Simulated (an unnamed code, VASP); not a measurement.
## Ga3As in VASP and in the unnamed code

```xyz
4
Lattice="2.2375 1.2918 4.9153 -2.2375 1.2918 4.9153 0.0000 -2.5837 4.9153" Properties=species:S:1:pos:R:3 pbc="T T T"
Ga    0.0000    0.0000    2.9367
Ga    0.0000    0.0000   11.8091
Ga    0.0000    0.0000    7.3729
As    0.0000    0.0000    0.0000
```

Alike in both runs: task single point; functional PBE; k mesh 6 × 6 × 6; occupations gaussian, width 0.1 eV; no spin polarisation.

|  | VASP | unnamed code |
| --- | --- | --- |
| version | VASP 6.6.1 | unnamed code |
| potentials or method | VASP PAW PBE potentials, release 64 (Ga_d, As) | scalar-relativistic, plane waves, PAW |
| plane-wave cutoff (eV) | 520 | 420 |
| valence electrons in the cell | 44 | 54 |

The unnamed code gave:

| Item | Value |
| --- | --- |
| gap on the k mesh at the Fermi level (eV) | none |
| pressure (GPa) | 1.7 |
| traceless stress, the component that is largest in VASP (GPa) | -7.36 |
| rms of the force components (eV/Å) | 0.473 |

Q: Estimate VASP's values.

A: gap on the k mesh at the Fermi level (eV): none; pressure (GPa): 1.9; traceless stress, the component that is largest in VASP (GPa): -7.42; rms of the force components (eV/Å): 0.477.

Atom by atom the forces differ by 0.004 eV/Å (rms over components). A gap of «none» marks a metal or a gap that the smearing closes. The functional is the same, so the differences come from potentials, cutoffs and numerics. VASP's potentials hold 44 valence electrons a cell and the unnamed code's 54, so a difference there can come from the potentials and not from the codes.

How long it took:

- unnamed code: 6.6 s of wall time on 1 thread of an Intel Xeon Platinum 8259CL (Skylake/Cascade Lake), started by `dft run input.yaml --threads 1 --pin off --max-ram 2560MiB --backend cpu --events-out ev --progress --plain --runs-dir out`.

Each run was timed once on a host shared with other jobs, which can slow it. A time includes anything else that the run computed. The unnamed code was a development build. These times show the scale of the cost.
